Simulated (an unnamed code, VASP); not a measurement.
## One calculation of Zn, two programs

Contents of INCAR:

```
SYSTEM = Zn
ALGO     = Normal         ! electronic algorithm
EDIFF    = 1E-6           ! SCF threshold, eV
ENCUT    = 520            ! plane-wave cutoff, eV
ISIF     = 2              ! what is computed and relaxed
ISMEAR   = -1             ! smearing method
LASPH    = .True.         ! aspherical terms in the spheres
LCHARG   = .False.        ! write CHGCAR
LREAL    = .False.        ! projectors in reciprocal space
LWAVE    = .False.        ! write WAVECAR
NBANDS   = 32             ! bands
NELM     = 80             ! most SCF steps
PREC     = Accurate       ! precision mode
SIGMA    = 0.1            ! smearing width, eV
```

Contents of KPOINTS:

```
k-points
0
Gamma
  16 16 4
  0 0 0
```

Contents of POSCAR:

```
Zn
1.0
    2.6657734253      0.0000000000      0.0000000000
   -1.3328867126      2.3086275071      0.0000000000
    0.0000000000      0.0000000000      9.9041547882
Zn
4
Direct
    0.0000000000      1.0000000000      0.0000000000
    0.0000000000      0.0000000000      0.5000000000
    0.3333333333      0.6666666667      0.2500000000
    0.6666666667      0.3333333333      0.7500000000
```

Input for the unnamed code:

```yaml
crystal:
  lattice:
    - [2.6657734253, 0.0, 0.0]
    - [-1.3328867126, 2.3086275071, 0.0]
    - [0.0, 0.0, 9.9041547882]
  atoms:
    - { symbol: Zn, position: [0.0, 1.0, 0.0] }
    - { symbol: Zn, position: [0.0, 0.0, 0.5] }
    - { symbol: Zn, position: [0.3333333333, 0.6666666667, 0.25] }
    - { symbol: Zn, position: [0.6666666667, 0.3333333333, 0.75] }
hamiltonian:
  xc: lda
  pseudopotentials:
    kind: paw
    paw:
      Zn: "pseudopotentials/Zn.paw"
basis:
  ecutwfc: 420
  fft_grid_basis: typed
kpoints:
  mp_grid: { grid: [16, 16, 4], shift: [0, 0, 0] }
magnetization:
  spin_polarized: false
scf:
  occupations: { method: fermi_dirac, width: 0.1 }
  lower_state_search: "off"
output:
  stress: true
```

Alike in both runs: task single point; functional LDA; k mesh 16 × 16 × 4; occupations fermi-dirac, width 0.1 eV; no spin polarisation.

|  | VASP | unnamed code |
| --- | --- | --- |
| version | VASP 6.6.1 | unnamed code |
| potentials or method | VASP PAW LDA potentials, release 64 (Zn) | plane waves (420 eV) with PAW, scalar-relativistic |
| plane-wave cutoff (eV) | 520 | 420 |
| valence electrons in the cell | 48 | 48 |

```csv
,VASP,unnamed code,unnamed code less VASP
pressure (GPa),-8.1,-8.7,-0.57
"traceless stress, the component that is largest in VASP (GPa)",1.36,1.52,+0.167
```

The unnamed code warns that its potentials were made for another functional, while VASP's fit it. LDA's correlation is that of Perdew and Zunger in VASP and of Perdew and Wang (1992) in the unnamed code.

Cost of the runs:

- unnamed code: 3.9 s of wall time on 2 threads of an Intel Xeon 6975P-C (Granite Rapids), started by `dft run input.yaml --threads 2 --pin off --max-ram 5120MiB --backend cpu --events-out ev --progress --plain --runs-dir out`.

Each run was timed once on a host shared with other jobs, which can slow it. A time includes anything else that the run computed. The unnamed code was a development build.
